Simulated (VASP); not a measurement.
# SrO (Imm2) in VASP: a series of runs

SrO is run at these levels: PBE; tasks: single point.

Program: VASP 6.6.1. These are calculated values, not measurements. Logs are shortened: lines on timing, memory, paths and dates and some standing lists are left out, and cuts for length are marked.

**1. The cell of the first run**

The structure is orthorhombic, space group Imm2 (No. 44). The conventional cell has a = 3.634 Å, b = 5.140 Å, c = 3.634 Å, α = 90.00°, β = 90.00°, γ = 90.00°. Sr (site symmetry mm2) has 6 O at 2.29 to 2.89 Å within 3.0 Å. Within 3.0 Å of O (site symmetry mm2) lie 6 Sr at 2.29 to 2.89 Å.

**2. Single point, PBE (atom 1 (Sr) moved by (-0.300, -0.300) A along x and y)**

File INCAR:

```
SYSTEM = SrO
PREC = Accurate
ENCUT = 600
EDIFF = 1E-6
ISMEAR = 0
SIGMA = 0.05
LREAL = .False.
LASPH = .True.
NELM = 120
ALGO = Normal
ISIF = 2
LWAVE = .False.
LCHARG = .True.
GGA = PE
LELF = .True.
LVHAR = .True.
NBANDS = 15
GGA_COMPAT = .False.
```

File KPOINTS:

```
regular mesh
0
Gamma
  8 8 8
  0 0 0
```

File POSCAR:

```
SrO
1.0
    0.0000000000      2.5698000000      2.5698000000
    2.5698000000      0.0000000000      2.5698000000
    2.5698000000      2.5698000000      0.0000000000
Sr O
1 1
Direct
    0.0000000000      0.0000000000     -0.1167406024
    0.5000000000      0.5000000000      0.5000000000
```

Potentials or basis: VASP PAW PBE potentials, release 64 (Sr_sv, O).

Run with:

```console
$ cat potpaw_PBE.64/Sr_sv/POTCAR potpaw_PBE.64/O/POTCAR > POTCAR
$ mpirun -np 1 vasp_std > vasp.out
```

OUTCAR:

```text
SYSTEM = SrO
   PREC = Accurate
   ENCUT = 600
   EDIFF = 1E-6
   ISMEAR = 0
   LREAL = .False.
   LASPH = .True.
   NELM = 120
   ISIF = 2
   GGA = PE

 ion  position               nearest neighbor table
   1  0.000  0.000  0.883-   2 2.29   2 2.29   2 2.60   2 2.60   2 2.89   2 2.89
   2  0.500  0.500  0.500-   1 2.29   1 2.29   1 2.60   1 2.60   1 2.89   1 2.89

  LATTYP: Found a face centered cubic cell.
 ALAT       =     5.1396000000

  Lattice vectors:

 A1 = (   0.0000000000,   2.5698000000,   2.5698000000)
 A2 = (   2.5698000000,   0.0000000000,   2.5698000000)
 A3 = (   2.5698000000,   2.5698000000,   0.0000000000)

Analysis of symmetry for initial positions (statically):
=====================================================================
 Subroutine PRICEL returns:
 Original cell was already a primitive cell.

 Routine SETGRP: Setting up the symmetry group for a
 face centered cubic supercell.

 Subroutine GETGRP returns: Found  4 space group operations
 (whereof  4 operations were pure point group operations)
 out of a pool of 48 trial point group operations.

The static configuration has the point symmetry C_2v.

Analysis of symmetry for dynamics (positions and initial velocities):
=====================================================================
 Subroutine PRICEL returns:
 Original cell was already a primitive cell.

 Routine SETGRP: Setting up the symmetry group for a
 face centered cubic supercell.

 Subroutine GETGRP returns: Found  4 space group operations
 (whereof  4 operations were pure point group operations)
 out of a pool of 48 trial point group operations.

The dynamic configuration has the point symmetry C_2v.

 Subroutine INISYM returns: Found  4 space group operations
 (whereof  4 operations are pure point group operations),
 and found     1 'primitive' translations

----------------------------------------------------------------------------------------

                                     Primitive cell

  volume of cell :      33.9413

  direct lattice vectors                    reciprocal lattice vectors
     0.000000000  2.569800000  2.569800000    -0.194567671  0.194567671  0.194567671
     2.569800000  0.000000000  2.569800000     0.194567671 -0.194567671  0.194567671
     2.569800000  2.569800000  0.000000000     0.194567671  0.194567671 -0.194567671

  length of vectors
     3.634246013  3.634246013  3.634246013     0.337001091  0.337001091  0.337001091

  position of ions in fractional coordinates (direct lattice)
     0.000000000  0.000000000  0.883259398
     0.500000000  0.500000000  0.500000000

  ion indices of the primitive-cell ions
   primitive index   ion index
                 1           1
                 2           2

----------------------------------------------------------------------------------------

 KPOINTS: regular mesh

Automatic generation of k-mesh.
 Grid dimensions read from file:
 generate k-points for:    8    8    8

 Generating k-lattice:

  Cartesian coordinates                     Fractional coordinates (reciprocal lattice)
    -0.024320959  0.024320959  0.024320959     0.125000000  0.000000000  0.000000000
     0.024320959 -0.024320959  0.024320959     0.000000000  0.125000000  0.000000000
     0.024320959  0.024320959 -0.024320959     0.000000000  0.000000000  0.125000000

  Length of vectors
     0.042125136  0.042125136  0.042125136

  Shift w.r.t. Gamma in fractional coordinates (k-lattice)
     0.000000000  0.000000000  0.000000000

 Subroutine IBZKPT returns following result:
 ===========================================

 Found     95 irreducible k-points:

 Following reciprocal coordinates:
            Coordinates               Weight
  0.000000  0.000000  0.000000      1.000000
  0.125000  0.000000  0.000000      4.000000
  0.000000  0.000000  0.125000      4.000000
  0.250000  0.000000  0.000000      4.000000
  0.000000  0.000000  0.250000      4.000000
  0.375000  0.000000  0.000000      4.000000
[... 16 lines left out ...]
  0.125000  0.125000 -0.375000      4.000000
 -0.375000  0.125000  0.000000      4.000000
 [... further k-points ...]
   k-points           NKPTS =     95   k-points in BZ     NKDIM =     95   number of bands    NBANDS=     15
   number of dos      NEDOS =    301   number of ions     NIONS =      2
   total plane-waves  NPLWV =  27000
   dimension x,y,z NGX =    30 NGY =   30 NGZ =   30
   dimension x,y,z NGXF=    60 NGYF=   60 NGZF=   60
   ions per type =               1   1
   NGX,Y,Z   is equivalent  to a cutoff of  13.72, 13.72, 13.72 a.u.
   NGXF,Y,Z  is equivalent  to a cutoff of  27.45, 27.45, 27.45 a.u.
 SYSTEM =  SrO
   PREC   = accura    normal or accurate (medium, high low for compatibility)
   ISTART =      0    job   : 0-new  1-cont  2-samecut
   ICHARG =      2    charge: 1-file 2-atom 10-const
   ISPIN  =      1    spin polarized calculation?
   LNONCOLLINEAR =      F non collinear calculations
   LSORBIT =      F    spin-orbit coupling
   LASPH  =      T    aspherical Exc in radial PAW
   ENCUT  =  600.0 eV  44.10 Ry    6.64 a.u.   7.26  7.26  7.26*2*pi/ulx,y,z
   NELM   =    120;   NELMIN=  2; NELMDL= -5     # of ELM steps
   EDIFF  = 0.1E-05   stopping-criterion for ELM
   LREAL  =      F    real-space projection
[... 7 lines left out ...]
   TEBEG  =    0.0;   TEEND  =   0.0 temperature during run
   PSTRESS=    0.0 pullay stress
   NELECT =      16.0000    total number of electrons
   NUPDOWN=      -1.0000    fix difference up-down
   EMIN   =  10.00;   EMAX   =-10.00  energy-range for DOS
   EFERMI =   0.00;   METHOD = LEGACY
   ISMEAR =     0;   SIGMA  =   0.05  broadening in eV -4-tet -1-fermi 0-gaus
   EFERMI_NEDOS =   21; number of points for ismear=-14 and -15
   IALGO  =     38    algorithm
   IMIX   =      4    mixing-type and parameters
     AMIX     =   0.40;   BMIX     =  1.00
     AMIX_MAG =   1.60;   BMIX_MAG =  1.00
  volume/ion in A,a.u.               =      16.97       114.52
  Fermi-wavevector in a.u.,A,eV,Ry     =   1.274106  2.407711 22.086959  1.623346
  Thomas-Fermi vector in A             =   2.406892
   LORBIT       =      0    0 simple, 1 ext, 2 COOP (PROOUT), +10 PAW based schemes
   GGA     = PE    functional components
   LHFCALC =     F    Hartree Fock is set to
   AEXX    =    0.0000 exact exchange contribution
   IVDW    =     0    specifies the selected vdW correction
   LEPSILON=     F    determine dielectric tensor
   LRPA    =     F    only Hartree local field effects (RPA)
 non-spin polarized calculation
 Gauss-broadening in eV      SIGMA  =   0.05
  energy-cutoff  :      600.00
  volume of cell :       33.94
 maximum number of plane-waves:      1158
 NGX is ok and might be reduce to    30

 number of electron      15.9999997 magnetization

 Free energy of the ion-electron system (eV)
  ---------------------------------------------------
  ext. energy  EPLUGINS =         0.00000000
  ---------------------------------------------------
  free energy    TOTEN  =       -11.78439983 eV

  energy without entropy =      -11.78439983  energy(sigma->0) =      -11.78439983

 E-fermi :   1.8084     XC(G=0):  -9.9865

 val. band max:        1.5242351832   @ k =   0.0000   0.5000   0.5000
 cond. band min:       5.5175179352   @ k =   0.0000   0.0000   0.0000
 fundamental gap:      3.9932827519
 Fermi energy:         1.8083663888

 k-point     1 :       0.0000    0.0000    0.0000
  band No.  band energies     occupation
      1     -30.5996      2.00000
      2     -13.8378      2.00000
      3     -12.2723      2.00000
      4     -12.2376      2.00000
      5     -11.9347      2.00000
      6       1.1773      2.00000
      7       1.2227      2.00000
      8       1.3347      2.00000
      9       5.5175      0.00000
     10       7.9092      0.00000
     11       8.5651      0.00000
     12       8.5899      0.00000
     13      10.4680      0.00000
     14      10.8985      0.00000
     15      14.2471      0.00000

 k-point     2 :       0.1250    0.0000    0.0000
  band No.  band energies     occupation
      1     -30.5778      2.00000
      2     -14.1281      2.00000
      3     -12.3437      2.00000
      4     -12.2637      2.00000
      5     -11.6319      2.00000
      6       0.7699      2.00000
      7       1.1681      2.00000
      8       1.3069      2.00000
      9       6.1556      0.00000
     10       7.6834      0.00000
     11       8.4484      0.00000
     12       8.7621      0.00000
     13      10.9336      0.00000
     14      11.4752      0.00000
     15      15.2208      0.00000

 k-point     3 :       0.0000    0.0000    0.1250
  band No.  band energies     occupation
      1     -30.5791      2.00000
      2     -14.0672      2.00000
      3     -12.2862      2.00000
      4     -12.2802      2.00000
      5     -11.7414      2.00000
      6       0.7742      2.00000
      7       1.1758      2.00000
      8       1.1867      2.00000
      9       6.1217      0.00000
     10       8.1840      0.00000
     11       8.2720      0.00000
     12       8.8028      0.00000
     13      10.9216      0.00000
     14      11.2646      0.00000
     15      15.3003      0.00000
[... 343 lines left out ...]
 k-point    23 :       0.1250    0.1250   -0.3750
  band No.  band energies     occupation
      1     -30.4506      2.00000
      2     -14.9370      2.00000
      3     -12.4912      2.00000
      4     -12.4092      2.00000
      5     -11.2510      2.00000
      6      -0.2846      2.00000
      7       0.5521      2.00000
      8       0.5763      2.00000
      9       8.0463      0.00000
     10       9.5825      0.00000
     11      10.6509      0.00000
     12      10.7512      0.00000
     13      13.6282      0.00000
     14      13.7521      0.00000
     15      15.6443      0.00000

 k-point    24 :      -0.3750    0.1250    0.0000
  band No.  band energies     occupation
      1     -30.4482      2.00000
      2     -15.1628      2.00000
      3     -12.5176      2.00000
      4     -12.4137      2.00000
      5     -10.8990      2.00000
      6      -0.1422      2.00000
      7       0.6257      2.00000
      8       0.9290      2.00000
      9       7.8816      0.00000
     10       8.5407      0.00000
     11      10.1464      0.00000
     12      10.3830      0.00000
     13      12.7753      0.00000
     14      14.1744      0.00000
     15      16.8559      0.00000

 [... further k-points ...]

------------------------ aborting loop because EDIFF is reached ----------------------------------------

  FORCE on cell =-STRESS in cart. coord.  units (eV):
  Direction    XX          YY          ZZ          XY          YZ          ZX
  --------------------------------------------------------------------------------------
  -------------------------------------------------------------------------------------
  Total        2.5619798      2.5619798      0.3768709     -0.5000328      0.0000000      0.0000000
  in kB      120.9367541    120.9367541     17.7899690    -23.6037534      0.0000000      0.0000000
  external PRESSURE =      86.5544924 kB  Pullay stress =       0.0000000 kB

 VOLUME and BASIS-vectors are now :
 -----------------------------------------------------------------------------
  energy-cutoff  :      600.00
  volume of cell :       33.94
      direct lattice vectors                 reciprocal lattice vectors
     0.000000000  2.569800000  2.569800000    -0.194567671  0.194567671  0.194567671
     2.569800000  0.000000000  2.569800000     0.194567671 -0.194567671  0.194567671
     2.569800000  2.569800000  0.000000000     0.194567671  0.194567671 -0.194567671

 POSITION                                       TOTAL-FORCE (eV/Angst)
 -----------------------------------------------------------------------------------
      2.26980      2.26980      0.00000         1.007438      1.007438      0.000000
      2.56980      2.56980      2.56980        -1.007438     -1.007438     -0.000000
 -----------------------------------------------------------------------------------
    total drift:                               -0.000009     -0.000009     -0.000000

  FREE ENERGIE OF THE ION-ELECTRON SYSTEM (eV)
  ---------------------------------------------------
  free  energy   TOTEN  =       -11.7843998261 eV

  energy  without entropy=      -11.7843998261  energy(sigma->0) =      -11.78439983
```

Run time: 34 s. Hardware: 1 thread of Intel Xeon Platinum 8488C (Sapphire Rapids), shared host; peak memory 0.21 GiB.

What came out:

```
Free energy            : -11.7844 eV
Pressure               : 8.7 GPa
Largest force          : 1.425 eV/Å
Band gap on the k mesh : 3.99 eV (least direct gap 4.06 eV)
```

Forces in eV/Å, atoms in the order of the input:
```
Sr   1.007  1.007  0.000
O   -1.007 -1.007  0.000
```

Caveat: the cell differs from its parent crystal (atom 1 (Sr) moved by (-0.300, -0.300) A along x and y); the stress differs along the axes, from 2 to 12 GPa; forces of over 1 eV/Å act on the atoms, so gaps and moduli don't describe the material at rest. A k mesh can miss the band edges.

**3. Single point, PBE (atom 1 (Sr) moved by (-0.150, -0.150) A along x and y)**

File INCAR:

```
PREC = Accurate ; ENCUT = 600
EDIFF = 1E-6 ; ISMEAR = 0
SIGMA = 0.05 ; LREAL = F
LASPH = T ; NELM = 120
ALGO = Normal ; ISIF = 2
LWAVE = F ; LCHARG = F
GGA = PE ; NBANDS = 15
GGA_COMPAT = F
```

File KPOINTS:

```
regular mesh
0
Gamma
  8 8 8
```

POSCAR, as its differences from that of step 2:

```diff
@@ -8,3 +8,3 @@
 Direct
-    0.0000000000      0.0000000000     -0.1167406024
+    0.0000000000      0.0000000000     -0.0583703012
     0.5000000000      0.5000000000      0.5000000000
```

Potentials or basis: VASP PAW PBE potentials, release 64 (Sr_sv, O).

Run with:

```console
$ cat potpaw_PBE.64/Sr_sv/POTCAR potpaw_PBE.64/O/POTCAR > POTCAR
$ mpirun -np 1 vasp_std > vasp.out
```

Wall time 32 s (1 thread of Intel Xeon Platinum 8488C (Sapphire Rapids), shared host); peak memory 0.21 GiB.

It converged, with:

```
Free energy            : -11.9868 eV
Pressure               : 4.6 GPa
Largest force          : 0.553 eV/Å
Band gap on the k mesh : 3.55 eV
```

Forces in eV/Å, atoms in the order of the input:
```
Sr   0.391  0.391  0.000
O   -0.391 -0.391  0.000
```

Stress tensor (GPa, compression positive):
```
 5.52 -0.42  0.00
-0.42  5.52  0.00
 0.00  0.00  2.90
```

Levels at points of the mesh, in eV from the valence-band top:
```tsv
k point	band 4	band 5	band 6	band 7	band 8	band 9	band 10	band 11	band 12	band 13
(0.00, 0.00, 0.00)	-13.89	-13.79	-0.03	-0.03	0.00	4.06	6.32	6.51	6.52	8.58
(0.50, 0.00, 0.00)	-13.98	-12.65	-2.06	-1.02	-0.96	6.59	8.09	8.88	9.26	11.86
(0.00, 0.00, 0.50)	-13.98	-12.73	-2.07	-1.07	-1.06	6.61	8.50	8.94	9.21	11.86
(0.50, 0.50, 0.00)	-14.26	-13.98	-0.36	-0.23	-0.03	3.72	7.79	10.37	10.51	11.23
(0.00, 0.50, 0.50)	-14.26	-14.03	-0.31	-0.14	0.00	3.55	7.78	10.31	10.36	11.22
```

Caveat: the cell differs from its parent crystal (atom 1 (Sr) moved by (-0.150, -0.150) A along x and y); the cell stands under pressure.
